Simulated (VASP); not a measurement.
# CdAs2C (P3m1) in VASP: settings compared, part 2 of 2

VASP 6.6.1. Earlier steps stand in the parts before.

**3. Single point, LDA**

The input, INCAR:

```
ALGO = Normal
EDIFF = 1E-6
ENCUT = 600
GGA_COMPAT = F
ISIF = 2
ISMEAR = -1
LASPH = T
LCHARG = F
LREAL = F
LWAVE = F
NBANDS = 21
NELM = 120
PREC = Accurate
SIGMA = 0.02
```

The input, KPOINTS:

```
k-points
0
Gamma
  6 6 2
```

The input, POSCAR:

```
CdAs2C
1.0
    3.0347229467      0.0000000000      0.0000000000
   -1.5173614734      2.6281471653      0.0000000000
    0.0000000000      0.0000000000      9.2479045142
Cd C As
1 1 2
Direct
    0.3333333333      0.6666666667      0.0836718612
    0.6666666667      0.3333333333      0.5175185980
    0.3333333333      0.6666666667      0.4176920638
    0.6666666667      0.3333333333      0.7311174770
```

Potentials or basis: VASP PAW LDA potentials, release 64 (Cd, C, As).

Command:

```
$ cat potpaw_LDA.64/Cd/POTCAR potpaw_LDA.64/C/POTCAR potpaw_LDA.64/As/POTCAR > POTCAR
$ mpirun -np 1 vasp_std > vasp.out
```

OUTCAR:

```text
EDIFF = 1E-6
   ENCUT = 600
   ISIF = 2
   ISMEAR = -1
   LASPH = T
   LREAL = F
   NELM = 120
   PREC = Accurate

 ion  position               nearest neighbor table
   1  0.333  0.667  0.084-   3 3.09
   2  0.667  0.333  0.518-   4 1.98   3 1.98   3 1.98   3 1.98
   3  0.333  0.667  0.418-   2 1.98   2 1.98   2 1.98   1 3.09
   4  0.667  0.333  0.731-   2 1.98

  LATTYP: Found a hexagonal cell.
 ALAT       =     3.0347229467
 C/A-ratio  =     3.0473636891

  Lattice vectors:

 A1 = (   3.0347229467,   0.0000000000,   0.0000000000)
 A2 = (  -1.5173614734,   2.6281471653,   0.0000000000)
 A3 = (   0.0000000000,   0.0000000000,   9.2479045142)

Analysis of symmetry for initial positions (statically):
=====================================================================
 Subroutine PRICEL returns:
 Original cell was already a primitive cell.

 Routine SETGRP: Setting up the symmetry group for a
 hexagonal supercell.

 Subroutine GETGRP returns: Found  6 space group operations
 (whereof  6 operations were pure point group operations)
 out of a pool of 24 trial point group operations.

The static configuration has the point symmetry C_3v.

Analysis of symmetry for dynamics (positions and initial velocities):
=====================================================================
 Subroutine PRICEL returns:
 Original cell was already a primitive cell.

 Routine SETGRP: Setting up the symmetry group for a
 hexagonal supercell.

 Subroutine GETGRP returns: Found  6 space group operations
 (whereof  6 operations were pure point group operations)
 out of a pool of 24 trial point group operations.

The dynamic configuration has the point symmetry C_3v.

 Subroutine INISYM returns: Found  6 space group operations
 (whereof  6 operations are pure point group operations),
 and found     1 'primitive' translations

----------------------------------------------------------------------------------------

                                     Primitive cell

  volume of cell :      73.7585

  direct lattice vectors                    reciprocal lattice vectors
     3.034722947  0.000000000  0.000000000     0.329519372  0.190248098  0.000000000
    -1.517361473  2.628147165  0.000000000     0.000000000  0.380496196  0.000000000
     0.000000000  0.000000000  9.247904514     0.000000000  0.000000000  0.108132604

  length of vectors
     3.034722947  3.034722947  9.247904514     0.380496196  0.380496196  0.108132604

  position of ions in fractional coordinates (direct lattice)
     0.333333333  0.666666667  0.083671861
     0.666666667  0.333333333  0.517518598
     0.333333333  0.666666667  0.417692064
     0.666666667  0.333333333  0.731117477

  ion indices of the primitive-cell ions
   primitive index   ion index
                 1           1
                 2           2
                 3           3
                 4           4

----------------------------------------------------------------------------------------

 KPOINTS: k-points

Automatic generation of k-mesh.
 Grid dimensions read from file:
 generate k-points for:    6    6    2

 Generating k-lattice:

  Cartesian coordinates                     Fractional coordinates (reciprocal lattice)
     0.054919895  0.031708016  0.000000000     0.166666667 -0.000000000  0.000000000
     0.000000000  0.063416033  0.000000000     0.000000000  0.166666667  0.000000000
     0.000000000  0.000000000  0.054066302     0.000000000  0.000000000  0.500000000

  Length of vectors
     0.063416033  0.063416033  0.054066302

  Shift w.r.t. Gamma in fractional coordinates (k-lattice)
     0.000000000  0.000000000  0.000000000

 Subroutine IBZKPT returns following result:
 ===========================================

 Found     14 irreducible k-points:

 Following reciprocal coordinates:
            Coordinates               Weight
  0.000000  0.000000  0.000000      1.000000
  0.166667  0.000000  0.000000      6.000000
  0.333333 -0.000000  0.000000      6.000000
  0.500000  0.000000  0.000000      3.000000
  0.166667  0.166667  0.000000      6.000000
  0.333333  0.166667  0.000000     12.000000
  0.333333  0.333333  0.000000      2.000000
  0.000000  0.000000  0.500000      1.000000
  0.166667  0.000000  0.500000      6.000000
  0.333333 -0.000000  0.500000      6.000000
  0.500000  0.000000  0.500000      3.000000
  0.166667  0.166667  0.500000      6.000000
  0.333333  0.166667  0.500000     12.000000
  0.333333  0.333333  0.500000      2.000000
   k-points           NKPTS =     14   k-points in BZ     NKDIM =     14   number of bands    NBANDS=     21
   number of dos      NEDOS =    301   number of ions     NIONS =      4
   total plane-waves  NPLWV =  46080
   dimension x,y,z NGX =    24 NGY =   24 NGZ =   80
   dimension x,y,z NGXF=    48 NGYF=   48 NGZF=  160
   ions per type =               1   1   2
   NGX,Y,Z   is equivalent  to a cutoff of  13.15, 13.15, 14.38 a.u.
   NGXF,Y,Z  is equivalent  to a cutoff of  26.30, 26.30, 28.76 a.u.
 SYSTEM =  unknown system
   PREC   = accura    normal or accurate (medium, high low for compatibility)
   ISTART =      0    job   : 0-new  1-cont  2-samecut
   ICHARG =      2    charge: 1-file 2-atom 10-const
   ISPIN  =      1    spin polarized calculation?
   LNONCOLLINEAR =      F non collinear calculations
   LSORBIT =      F    spin-orbit coupling
   LASPH  =      T    aspherical Exc in radial PAW
   ENCUT  =  600.0 eV  44.10 Ry    6.64 a.u.   6.06  6.06 18.47*2*pi/ulx,y,z
   NELM   =    120;   NELMIN=  2; NELMDL= -5     # of ELM steps
   EDIFF  = 0.1E-05   stopping-criterion for ELM
   LREAL  =      F    real-space projection
   EDIFFG = 0.1E-04   stopping-criterion for IOM
   NSW    =      0    number of steps for IOM
   IBRION =     -1    ionic relax: 0-MD 1-quasi-New 2-CG
   NFREE  =      0    steps in history (QN), initial steepest desc. (CG)
   ISIF   =      2    stress and relaxation
   ISYM   =      2    0-nonsym 1-usesym 2-fastsym
   POTIM  = 0.5000    time-step for ionic-motion
   TEBEG  =    0.0;   TEEND  =   0.0 temperature during run
   PSTRESS=    0.0 pullay stress
   NELECT =      26.0000    total number of electrons
   NUPDOWN=      -1.0000    fix difference up-down
   EMIN   =  10.00;   EMAX   =-10.00  energy-range for DOS
   EFERMI =   0.00;   METHOD = LEGACY
   ISMEAR =    -1;   SIGMA  =   0.02  broadening in eV -4-tet -1-fermi 0-gaus
   EFERMI_NEDOS =   21; number of points for ismear=-14 and -15
   IALGO  =     38    algorithm
   IMIX   =      4    mixing-type and parameters
     AMIX     =   0.40;   BMIX     =  1.00
     AMIX_MAG =   1.60;   BMIX_MAG =  1.00
  volume/ion in A,a.u.               =      18.44       124.44
  Fermi-wavevector in a.u.,A,eV,Ry     =   1.156455  2.185382 18.196258  1.337387
  Thomas-Fermi vector in A             =   2.293075
   LORBIT       =      0    0 simple, 1 ext, 2 COOP (PROOUT), +10 PAW based schemes
   GGA     = CA    functional components
   LHFCALC =     F    Hartree Fock is set to
   AEXX    =    0.0000 exact exchange contribution
   IVDW    =     0    specifies the selected vdW correction
   LEPSILON=     F    determine dielectric tensor
   LRPA    =     F    only Hartree local field effects (RPA)
 non-spin polarized calculation
  energy-cutoff  :      600.00
  volume of cell :       73.76
 maximum number of plane-waves:      2490
   NGX = 13   NGY = 13   NGZ = 37

 number of electron      25.9999998 magnetization

 Free energy of the ion-electron system (eV)
  ---------------------------------------------------
  ext. energy  EPLUGINS =         0.00000000
  ---------------------------------------------------
  free energy    TOTEN  =       -20.35680420 eV

  energy without entropy =      -20.35012845  energy(sigma->0) =      -20.35346633

 E-fermi :   4.3644     XC(G=0): -10.5480

 val. band max:        4.3268623721   @ k =   0.3333   0.1667   0.5000
 cond. band min:       4.3814776883   @ k =   0.3333   0.1667   0.0000
 fundamental gap:      0.0546153162
 Fermi energy:         4.3644497765

 k-point     1 :       0.0000    0.0000    0.0000
  band No.  band energies     occupation
      1     -13.0720      2.00000
      2      -8.8284      2.00000
      3      -4.6557      2.00000
      4      -4.1500      2.00000
      5      -4.1500      2.00000
      6      -4.0208      2.00000
[... 310 lines left out ...]
      5      -4.0929      2.00000
      6      -3.9596      2.00000
[... 13 lines left out ...]
     20      10.8771      0.00000
     21      12.2461      0.00000

------------------------ aborting loop because EDIFF is reached ----------------------------------------

  FORCE on cell =-STRESS in cart. coord.  units (eV):
  Direction    XX          YY          ZZ          XY          YZ          ZX
  --------------------------------------------------------------------------------------
  -------------------------------------------------------------------------------------
  Total       -1.3053706     -1.3053706     -1.2298523      0.0000000      0.0000000      0.0000000
  in kB      -28.3551761    -28.3551761    -26.7147711      0.0000000      0.0000000      0.0000000
  external PRESSURE =     -27.8083745 kB  Pullay stress =       0.0000000 kB

 VOLUME and BASIS-vectors are now :
 -----------------------------------------------------------------------------
  energy-cutoff  :      600.00
  volume of cell :       73.76
      direct lattice vectors                 reciprocal lattice vectors
     3.034722947  0.000000000  0.000000000     0.329519372  0.190248098  0.000000000
    -1.517361473  2.628147165  0.000000000     0.000000000  0.380496196  0.000000000
     0.000000000  0.000000000  9.247904514     0.000000000  0.000000000  0.108132604

 POSITION                                       TOTAL-FORCE (eV/Angst)
 -----------------------------------------------------------------------------------
     -0.00000      1.75210      0.77379         0.000000      0.000000      0.068350
      1.51736      0.87605      4.78596        -0.000000      0.000000      0.151723
     -0.00000      1.75210      3.86278         0.000000     -0.000000     -0.120388
      1.51736      0.87605      6.76130        -0.000000     -0.000000     -0.099686
 -----------------------------------------------------------------------------------
    total drift:                                0.000000     -0.000000     -0.000125

  FREE ENERGIE OF THE ION-ELECTRON SYSTEM (eV)
  ---------------------------------------------------
  free  energy   TOTEN  =       -20.3568042022 eV

  energy  without entropy=      -20.3501284499  energy(sigma->0) =      -20.35346633
```

OSZICAR:

```text
N       E                     dE             d eps       ncg     rms          rms(c)
DAV:   1     0.151315426109E+03    0.15132E+03   -0.13295E+04   588   0.125E+03
DAV:   2    -0.125211440310E+02   -0.16384E+03   -0.15626E+03   668   0.272E+02
DAV:   3    -0.217957160544E+02   -0.92746E+01   -0.91550E+01   716   0.619E+01
DAV:   4    -0.219126551723E+02   -0.11694E+00   -0.11683E+00   653   0.687E+00
DAV:   5    -0.219135599984E+02   -0.90483E-03   -0.90464E-03   721   0.630E-01    0.836E+00
DAV:   6    -0.203680399920E+02    0.15455E+01   -0.54957E+00   846   0.160E+01    0.393E+00
DAV:   7    -0.203840984882E+02   -0.16058E-01   -0.95317E-01   658   0.487E+00    0.234E+00
DAV:   8    -0.203626453557E+02    0.21453E-01   -0.10702E-01   696   0.175E+00    0.627E-01
DAV:   9    -0.203567251714E+02    0.59202E-02   -0.25813E-02   658   0.880E-01    0.139E-01
DAV:  10    -0.203568222302E+02   -0.97059E-04   -0.32616E-03   678   0.265E-01    0.789E-02
DAV:  11    -0.203568154361E+02    0.67940E-05   -0.15898E-04   691   0.622E-02    0.264E-02
DAV:  12    -0.203568034027E+02    0.12033E-04   -0.30112E-05   714   0.320E-02    0.671E-03
DAV:  13    -0.203568043545E+02   -0.95183E-06   -0.11594E-05   653   0.149E-02    0.524E-03
DAV:  14    -0.203568042022E+02    0.15234E-06   -0.49076E-07   379   0.358E-03
   1 F= -.20356804E+02 E0= -.20353466E+02  d E =-.667575E-02
```

stdout:

```text
POSCAR found type information on POSCAR CdC As
 POSCAR found :  3 types and       4 ions
 scaLAPACK will be used
 LDA part: xc-table for (Slater(with rela. corr.)+CA(PZ))
 , standard interpolation
 POSCAR, INCAR and KPOINTS ok, starting setup
 FFT: planning ... GRIDC
 FFT: planning ... GRID_SOFT
 FFT: planning ... GRID
 WAVECAR not read
 entering main loop
```

It took 20 s on 1 thread of Intel Xeon 8481C, shared host; peak memory 0.18 GiB.

What came out:

| Item | Value |
| --- | --- |
| Free energy | -20.3568 eV |
| Pressure | -2.8 GPa |
| Largest force | 0.152 eV/Å |
| Band gap on the k mesh | zero (bands 13 and 14 overlap by 2.21 eV) |

Forces in eV/Å, atoms in the order of the input:
```
Cd   0.000  0.000  0.068
C    0.000  0.000  0.152
As   0.000  0.000 -0.120
As   0.000  0.000 -0.100
```

Caveat: the k points lie up to 0.40 Å⁻¹ apart, too coarse for converged energies and pressures of a metal.

The gap in the log of VASP goes by the Fermi energy; the results here count the filled bands.